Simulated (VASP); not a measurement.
# Ni (P6_3/mmc) in VASP: further runs

The runs below take Ni through single point, with BLYP.

Program: VASP 6.6.1. These are calculated values, not measurements. Logs are shortened: lines on timing, memory, paths and dates and some standing lists are left out, and cuts for length are marked.

## Step 1: The cell of the first run

Symmetry: P6_3/mmc, No. 194, hexagonal system. The conventional cell has a = 2.491 Å, b = 2.491 Å, c = 8.168 Å, α = 90.00°, β = 90.00°, γ = 120.00°. Within 3.3 Å of Ni (site symmetry -3m) lie 12 Ni at 2.49 to 2.50 Å. Within 3.3 Å of Ni (site symmetry -6m2) lie 12 Ni at 2.49 to 2.50 Å.

This isn't the form of Ni at room conditions, which is fcc.

## Step 2: Single point, BLYP (10.97 Å³/atom)

Contents of INCAR:

```
  PREC = Accurate
  ENCUT = 520
  EDIFF = 1E-6
  ISMEAR = -1
  SIGMA = 0.1
  LREAL = False
  LASPH = True
  NELM = 60
  ALGO = Normal
  ISIF = 2
  LWAVE = False
  LCHARG = False
  GGA = B5
  ALDAX = 1.0
  AGGAX = 1.0
  AGGAC = 1.0
  ALDAC = 0.0
  NBANDS = 28
```

Contents of KPOINTS:

```
regular mesh
0
Gamma
  16 16 5
```

Contents of POSCAR:

```
Ni
1.0
    2.4909436822      0.0000000000      0.0000000000
   -1.2454718411      2.1572205082      0.0000000000
    0.0000000000      0.0000000000      8.1681538416
Ni
4
Direct
    0.0000000000      1.0000000000      0.0000000000
    0.0000000000      1.0000000000      0.5000000000
    0.3333333333      0.6666666667      0.2500000000
    0.6666666667      0.3333333333      0.7500000000
```

Potentials or basis: VASP PAW PBE potentials, release 64 (Ni).

Run with:

```sh
> cat potpaw_PBE.64/Ni/POTCAR > POTCAR
> mpirun -np 1 vasp_std > vasp.out
```

OUTCAR:

```text
PREC = Accurate
   ENCUT = 520
   EDIFF = 1E-6
   ISMEAR = -1
   LREAL = False
   LASPH = True
   NELM = 60
   ISIF = 2
   GGA = B5

 ion  position               nearest neighbor table
   1  0.000  0.000  0.000-   3 2.50   4 2.50   4 2.50   3 2.50   4 2.50   3 2.50
   2  0.000  0.000  0.500-   3 2.50   4 2.50   4 2.50   3 2.50   4 2.50   3 2.50
   3  0.333  0.667  0.250-   1 2.50   2 2.50   1 2.50   2 2.50   1 2.50   2 2.50
   4  0.667  0.333  0.750-   1 2.50   2 2.50   1 2.50   2 2.50   1 2.50   2 2.50

  LATTYP: Found a hexagonal cell.
 ALAT       =     2.4909436822
 C/A-ratio  =     3.2791403113

  Lattice vectors:

 A1 = (   2.4909436822,   0.0000000000,   0.0000000000)
 A2 = (  -1.2454718411,   2.1572205082,   0.0000000000)
 A3 = (   0.0000000000,   0.0000000000,   8.1681538416)

Analysis of symmetry for initial positions (statically):
=====================================================================
 Subroutine PRICEL returns:
 Original cell was already a primitive cell.

 Routine SETGRP: Setting up the symmetry group for a
 hexagonal supercell.

 Subroutine GETGRP returns: Found 24 space group operations
 (whereof 12 operations were pure point group operations)
 out of a pool of 24 trial point group operations.

The static configuration has the point symmetry D_3d.
 The point group associated with its full space group is D_6h.

Analysis of symmetry for dynamics (positions and initial velocities):
=====================================================================
 Subroutine PRICEL returns:
 Original cell was already a primitive cell.

 Routine SETGRP: Setting up the symmetry group for a
 hexagonal supercell.

 Subroutine GETGRP returns: Found 24 space group operations
 (whereof 12 operations were pure point group operations)
 out of a pool of 24 trial point group operations.

The dynamic configuration has the point symmetry D_3d.
 The point group associated with its full space group is D_6h.

 Subroutine INISYM returns: Found 24 space group operations
 (whereof 12 operations are pure point group operations),
 and found     1 'primitive' translations

----------------------------------------------------------------------------------------

                                     Primitive cell

  volume of cell :      43.8917

  direct lattice vectors                    reciprocal lattice vectors
     2.490943682  0.000000000  0.000000000     0.401454279  0.231779736  0.000000000
    -1.245471841  2.157220508  0.000000000     0.000000000  0.463559472  0.000000000
     0.000000000  0.000000000  8.168153842     0.000000000  0.000000000  0.122426685

  length of vectors
     2.490943682  2.490943682  8.168153842     0.463559472  0.463559472  0.122426685

  position of ions in fractional coordinates (direct lattice)
     0.000000000  0.000000000  0.000000000
     0.000000000  0.000000000  0.500000000
     0.333333333  0.666666667  0.250000000
     0.666666667  0.333333333  0.750000000

  ion indices of the primitive-cell ions
   primitive index   ion index
                 1           1
                 2           2
                 3           3
                 4           4

----------------------------------------------------------------------------------------

 KPOINTS: regular mesh

Automatic generation of k-mesh.
 Grid dimensions read from file:
 generate k-points for:   16   16    5

 Generating k-lattice:

  Cartesian coordinates                     Fractional coordinates (reciprocal lattice)
     0.025090892  0.014486234  0.000000000     0.062500000  0.000000000  0.000000000
     0.000000000  0.028972467  0.000000000     0.000000000  0.062500000  0.000000000
     0.000000000  0.000000000  0.024485337     0.000000000  0.000000000  0.200000000

  Length of vectors
     0.028972467  0.028972467  0.024485337

  Shift w.r.t. Gamma in fractional coordinates (k-lattice)
     0.000000000  0.000000000  0.000000000

 Subroutine IBZKPT returns following result:
 ===========================================

 Found     90 irreducible k-points:

 Following reciprocal coordinates:
            Coordinates               Weight
  0.000000  0.000000  0.000000      1.000000
  0.062500  0.000000  0.000000      6.000000
  0.125000  0.000000  0.000000      6.000000
  0.187500  0.000000  0.000000      6.000000
  0.250000  0.000000  0.000000      6.000000
  0.312500  0.000000  0.000000      6.000000
[... 16 lines left out ...]
  0.187500  0.187500  0.000000      6.000000
  0.250000  0.187500  0.000000     12.000000
 [... further k-points ...]
   k-points           NKPTS =     90   k-points in BZ     NKDIM =     90   number of bands    NBANDS=     28
   number of dos      NEDOS =    301   number of ions     NIONS =      4
   total plane-waves  NPLWV =  25600
   dimension x,y,z NGX =    20 NGY =   20 NGZ =   64
   dimension x,y,z NGXF=    40 NGYF=   40 NGZF=  128
   ions per type =               4
   NGX,Y,Z   is equivalent  to a cutoff of  13.35, 13.35, 13.03 a.u.
   NGXF,Y,Z  is equivalent  to a cutoff of  26.70, 26.70, 26.05 a.u.
 SYSTEM =  unknown system
   PREC   = accura    normal or accurate (medium, high low for compatibility)
   ISTART =      0    job   : 0-new  1-cont  2-samecut
   ICHARG =      2    charge: 1-file 2-atom 10-const
   ISPIN  =      1    spin polarized calculation?
   LNONCOLLINEAR =      F non collinear calculations
   LSORBIT =      F    spin-orbit coupling
   LASPH  =      T    aspherical Exc in radial PAW
   ENCUT  =  520.0 eV  38.22 Ry    6.18 a.u.   4.63  4.63 15.19*2*pi/ulx,y,z
   NELM   =     60;   NELMIN=  2; NELMDL= -5     # of ELM steps
   EDIFF  = 0.1E-05   stopping-criterion for ELM
   LREAL  =      F    real-space projection
   EDIFFG = 0.1E-04   stopping-criterion for IOM
   NSW    =      0    number of steps for IOM
   IBRION =     -1    ionic relax: 0-MD 1-quasi-New 2-CG
   NFREE  =      0    steps in history (QN), initial steepest desc. (CG)
   ISIF   =      2    stress and relaxation
   ISYM   =      2    0-nonsym 1-usesym 2-fastsym
   POTIM  = 0.5000    time-step for ionic-motion
   TEBEG  =    0.0;   TEEND  =   0.0 temperature during run
   PSTRESS=    0.0 pullay stress
   NELECT =      40.0000    total number of electrons
   NUPDOWN=      -1.0000    fix difference up-down
   EMIN   =  10.00;   EMAX   =-10.00  energy-range for DOS
   EFERMI =   0.00;   METHOD = LEGACY
   ISMEAR =    -1;   SIGMA  =   0.10  broadening in eV -4-tet -1-fermi 0-gaus
   EFERMI_NEDOS =   21; number of points for ismear=-14 and -15
   IALGO  =     38    algorithm
   IMIX   =      4    mixing-type and parameters
     AMIX     =   0.40;   BMIX     =  1.00
     AMIX_MAG =   1.60;   BMIX_MAG =  1.00
  volume/ion in A,a.u.               =      10.97        74.05
  Fermi-wavevector in a.u.,A,eV,Ry     =   1.587209  2.999390 34.276226  2.519232
  Thomas-Fermi vector in A             =   2.686401
   LORBIT       =      0    0 simple, 1 ext, 2 COOP (PROOUT), +10 PAW based schemes
   GGA     = B5    functional components
   LHFCALC =     F    Hartree Fock is set to
   AEXX    =    0.0000 exact exchange contribution
   IVDW    =     0    specifies the selected vdW correction
   LEPSILON=     F    determine dielectric tensor
   LRPA    =     F    only Hartree local field effects (RPA)
 non-spin polarized calculation
  energy-cutoff  :      520.00
  volume of cell :       43.89
 maximum number of plane-waves:      1206
 NGX is ok and might be reduce to    20
   NGX =  9   NGY =  9   NGZ = 31

 number of electron      40.0000021 magnetization

 Free energy of the ion-electron system (eV)
  ---------------------------------------------------
  ext. energy  EPLUGINS =         0.00000000
  ---------------------------------------------------
  free energy    TOTEN  =       -18.33970044 eV

  energy without entropy =      -17.97956598  energy(sigma->0) =      -18.15963321

 E-fermi :   9.5619     XC(G=0): -12.6116

 val. band max:        9.5616702133   @ k =   0.3750   0.1250   0.0000
 cond. band min:       9.5620885503   @ k =   0.3125   0.2500   0.2000
 fundamental gap:      0.0004183369
 Fermi energy:         9.5619122621

 k-point     1 :       0.0000    0.0000    0.0000
  band No.  band energies     occupation
      1       0.9081      2.00000
      2       3.1254      2.00000
      3       3.1255      2.00000
      4       5.1901      2.00000
      5       7.3457      2.00000
      6       7.3742      2.00000
[... 20 lines left out ...]
     27      24.1752      0.00000
     28      32.4197      0.00000

 k-point     2 :       0.0625    0.0000    0.0000
  band No.  band energies     occupation
      1       1.0439      2.00000
      2       3.2454      2.00000
      3       3.2454      2.00000
      4       5.2780      2.00000
      5       7.2710      2.00000
      6       7.3356      2.00000
[... 20 lines left out ...]
     27      24.2749      0.00000
     28      31.0589      0.00000

 k-point     3 :       0.1250    0.0000    0.0000
  band No.  band energies     occupation
      1       1.4450      2.00000
      2       3.5914      2.00000
      3       3.5915      2.00000
      4       5.5220      2.00000
      5       7.1080      2.00000
      6       7.2381      2.00000
[... 20 lines left out ...]
     27      24.5674      0.00000
     28      28.0567      0.00000

 k-point     4 :       0.1875    0.0000    0.0000
  band No.  band energies     occupation
      1       2.0903      2.00000
      2       4.1128      2.00000
      3       4.1134      2.00000
      4       5.8508      2.00000
      5       6.9387      2.00000
      6       7.0869      2.00000
[... 20 lines left out ...]
     27      24.9972      0.00000
     28      25.3372      0.00000

 k-point     5 :       0.2500    0.0000    0.0000
  band No.  band energies     occupation
      1       2.9348      2.00000
      2       4.6921      2.00000
      3       4.6944      2.00000
      4       6.1063      2.00000
      5       6.8082      2.00000
      6       6.8295      2.00000
[... 20 lines left out ...]
     27      24.1851      0.00000
     28      24.3668      0.00000

 k-point     6 :       0.3125    0.0000    0.0000
  band No.  band energies     occupation
      1       3.8849      2.00000
      2       5.1308      2.00000
      3       5.1454      2.00000
      4       6.1264      2.00000
      5       6.5708      2.00000
      6       6.7268      2.00000
[... 463 lines left out ...]
      5       6.5121      2.00000
      6       6.5283      2.00000
[... 20 lines left out ...]
     27      19.5047      0.00000
     28      19.9016      0.00000

 k-point    22 :       0.4375    0.1250    0.0000
  band No.  band energies     occupation
      1       5.4815      2.00000
      2       5.5474      2.00000
      3       5.9208      2.00000
      4       6.1848      2.00000
      5       6.5060      2.00000
      6       6.5091      2.00000
[... 20 lines left out ...]
     27      20.4568      0.00000
     28      20.7132      0.00000

 k-point    23 :       0.1875    0.1875    0.0000
  band No.  band energies     occupation
      1       4.1443      2.00000
      2       5.4053      2.00000
      3       5.4119      2.00000
      4       6.4880      2.00000
      5       6.4917      2.00000
      6       6.6622      2.00000
[... 20 lines left out ...]
     27      21.4211      0.00000
     28      23.4609      0.00000

 k-point    24 :       0.2500    0.1875    0.0000
  band No.  band energies     occupation
      1       5.0179      2.00000
      2       5.7071      2.00000
      3       5.7276      2.00000
      4       6.3721      2.00000
      5       6.4096      2.00000
      6       6.6767      2.00000
[... 20 lines left out ...]
     27      20.4824      0.00000
     28      21.2021      0.00000

 [... further k-points ...]

------------------------ aborting loop because EDIFF is reached ----------------------------------------

  FORCE on cell =-STRESS in cart. coord.  units (eV):
  Direction    XX          YY          ZZ          XY          YZ          ZX
  --------------------------------------------------------------------------------------
  -------------------------------------------------------------------------------------
  Total        2.1620313      2.1620313      2.1357846      0.0000000      0.0000000      0.0000000
  in kB       78.9205679     78.9205679     77.9624858      0.0000000      0.0000000      0.0000000
  external PRESSURE =      78.6012072 kB  Pullay stress =       0.0000000 kB

 VOLUME and BASIS-vectors are now :
 -----------------------------------------------------------------------------
  energy-cutoff  :      520.00
  volume of cell :       43.89
      direct lattice vectors                 reciprocal lattice vectors
     2.490943682  0.000000000  0.000000000     0.401454279  0.231779736  0.000000000
    -1.245471841  2.157220508  0.000000000     0.000000000  0.463559472  0.000000000
     0.000000000  0.000000000  8.168153842     0.000000000  0.000000000  0.122426685

 POSITION                                       TOTAL-FORCE (eV/Angst)
 -----------------------------------------------------------------------------------
      0.00000      0.00000      0.00000         0.000000      0.000000      0.000000
      0.00000      0.00000      4.08408         0.000000      0.000000      0.000000
     -0.00000      1.43815      2.04204        -0.000000      0.000000      0.000000
      1.24547      0.71907      6.12612         0.000000     -0.000000     -0.000000
 -----------------------------------------------------------------------------------
    total drift:                                0.000000     -0.000000      0.000000

  FREE ENERGIE OF THE ION-ELECTRON SYSTEM (eV)
  ---------------------------------------------------
  free  energy   TOTEN  =       -18.3397004353 eV

  energy  without entropy=      -17.9795659775  energy(sigma->0) =      -18.15963321
```

It took 63 s on 1 thread of Intel Xeon 6975P-C (Granite Rapids), shared host; peak memory 0.21 GiB.

What came out:

```yaml
Free_energy: -18.3397 eV
Pressure: 7.9 GPa
Band_gap_on_the_k_mesh: zero (bands 20 and 21 overlap by 0.58 eV)
```

Levels at points of the mesh, in eV from the Fermi level:
| k point | band 16 | band 17 | band 18 | band 19 | band 20 | band 21 | band 22 | band 23 | band 24 | band 25 |
| --- | --- | --- | --- | --- | --- | --- | --- | --- | --- | --- |
| (0.00, 0.00, 0.00) | -0.99 | -0.99 | -0.69 | -0.69 | -0.46 | -0.46 | -0.10 | -0.10 | 0.05 | 5.95 |
| (0.50, 0.00, 0.00) | -0.01 | 0.01 | 0.08 | 0.08 | 0.10 | 0.63 | 1.66 | 2.70 | 3.23 | 6.80 |

Caveat: the cell stands under pressure; the PAW data sets were made with another functional, which shifts forces and pressure a little; the run has no spin polarisation.

[end of part 1 of 2]
